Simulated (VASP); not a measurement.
Wanted: the native input for a VASP 6.6.1 run.

```yaml
Task: single point
Functional: r2SCAN
Dispersion: D3(BJ)
Potentials_or_basis: VASP PAW PBE potentials, release 64 (C, N, H)
Cutoff: 520 eV
k_mesh: 2 × 2 × 1
Occupations: gaussian, width 0.05 eV
Spin: no spin polarisation
Dipole_correction: no
Further_INCAR_settings: LREAL = Auto; ALGO = Normal; EDIFF = 1e-06; NBANDS = 55
```

HC18N, a slab with vacuum:

```
CELL_PARAMETERS angstrom
7.39800 0.00000 0.00000
-3.69900 6.40686 0.00000
0.00000 0.00000 12.00000
ATOMIC_POSITIONS crystal
C 0.99940 0.99743 0.07490
C 0.21992 0.11029 0.07764
C 0.00167 0.33003 0.07826
C 0.22180 0.43987 0.07612
C 0.99962 0.65990 0.07345
C 0.21943 0.76587 0.07645
C 0.32220 0.98880 0.10133
C 0.55574 0.10953 0.11248
C 0.33258 0.32778 0.07879
C 0.55933 0.44183 0.08087
C 0.33211 0.66241 0.07781
C 0.55930 0.77764 0.08148
C 0.66811 0.99422 0.08927
C 0.88918 0.10702 0.07956
C 0.66788 0.33396 0.08753
C 0.88926 0.44059 0.07824
C 0.67046 0.66526 0.07730
C 0.88988 0.77422 0.07579
N 0.40122 0.02851 0.21764
H 0.35224 0.13219 0.24147
```

One way to write it, as run:

POSCAR

```
HC18N
1.0
    7.3980000000      0.0000000000      0.0000000000
   -3.6990000000      6.4068560000      0.0000000000
    0.0000000000      0.0000000000     12.0000000000
C N H
18 1 1
Direct
   -0.0005956291     -0.0025727127      0.0749048333
    0.2199190635      0.1102871674      0.0776408333
    0.0016711045      0.3300253666      0.0782578333
    0.2218020622      0.4398687906      0.0761168333
   -0.0003813675      0.6599033910      0.0734533333
    0.2194290509      0.7658667527      0.0764548333
    0.3221994820     -0.0112006575      0.1013260833
    0.5557350539      0.1095298536      0.1124774167
    0.3325795337      0.3277846420      0.0787922500
    0.5593281914      0.4418348095      0.0808710833
    0.3321053994      0.6624138267      0.0778082500
    0.5592960412      0.7776410146      0.0814846667
    0.6681069987     -0.0057760000      0.0892700000
    0.8891795249      0.1070159841      0.0795598333
    0.6678838397      0.3339628673      0.0875291667
    0.8892573494      0.4405936391      0.0782387500
    0.6704598268      0.6652581235      0.0773020833
    0.8898771104      0.7742192114      0.0757940000
    0.4012204266      0.0285078984      0.2176385000
    0.3522425845      0.1321899540      0.2414678333
```

INCAR.step1

```
ALGO     = Normal         # electronic algorithm
EDIFF    = 1E-4           # SCF threshold, eV
ENCUT    = 520            # plane-wave cutoff, eV
GGA      = PE             # functional
ISMEAR   = 0              # smearing method
LASPH    = T              # aspherical terms in the spheres
LCHARG   = F              # write CHGCAR
LREAL    = Auto         
LWAVE    = T              # write WAVECAR
NBANDS   = 55             # bands
NELM     = 60             # most SCF steps
PREC     = Accurate       # precision mode
SIGMA    = 0.05           # smearing width, eV
```

INCAR.step2

```
ALGO     = Normal         # electronic algorithm
EDIFF    = 1E-6           # SCF threshold, eV
ENCUT    = 520            # plane-wave cutoff, eV
ISIF     = 2              # what is computed and relaxed
ISMEAR   = 0              # smearing method
ISTART   = 1            
IVDW     = 12             # dispersion correction
LASPH    = T              # aspherical terms in the spheres
LCHARG   = F              # write CHGCAR
LMIXTAU  = T            
LREAL    = Auto         
LWAVE    = F              # write WAVECAR
METAGGA  = R2SCAN         # meta-GGA
NBANDS   = 55             # bands
NELM     = 60             # most SCF steps
PREC     = Accurate       # precision mode
SIGMA    = 0.05           # smearing width, eV
VDW_A1   = 0.49484001   
VDW_A2   = 5.73083694   
VDW_S6   = 1.0          
VDW_S8   = 0.78981345
```

KPOINTS

```
k-points
0
Gamma
  2 2 1
```

Potentials or basis: VASP PAW PBE potentials, release 64 (C, N, H).

Launch:

```sh
$ cat potpaw_PBE.64/C/POTCAR potpaw_PBE.64/N/POTCAR potpaw_PBE.64/H/POTCAR > POTCAR
$ cp INCAR.step1 INCAR
$ mpirun -np 1 vasp_std > vasp.out
$ cp INCAR.step2 INCAR
$ mpirun -np 1 vasp_std > vasp.out
```

It gave:

* Largest force: 1.275 eV/Å
* Band gap on the k mesh: 0.29 eV
* Dispersion energy per atom: -0.033 eV

Caveat: the k points lie up to 0.49 Å⁻¹ apart; there is no dipole correction, which matters where the two faces differ; the PAW data sets were made with another functional, which shifts forces and pressure a little.

It took 9.4 min on 1 thread of AMD EPYC 9R45 96-Core Processor (Zen 5), with other jobs on the host, peak memory 0.68 GiB.
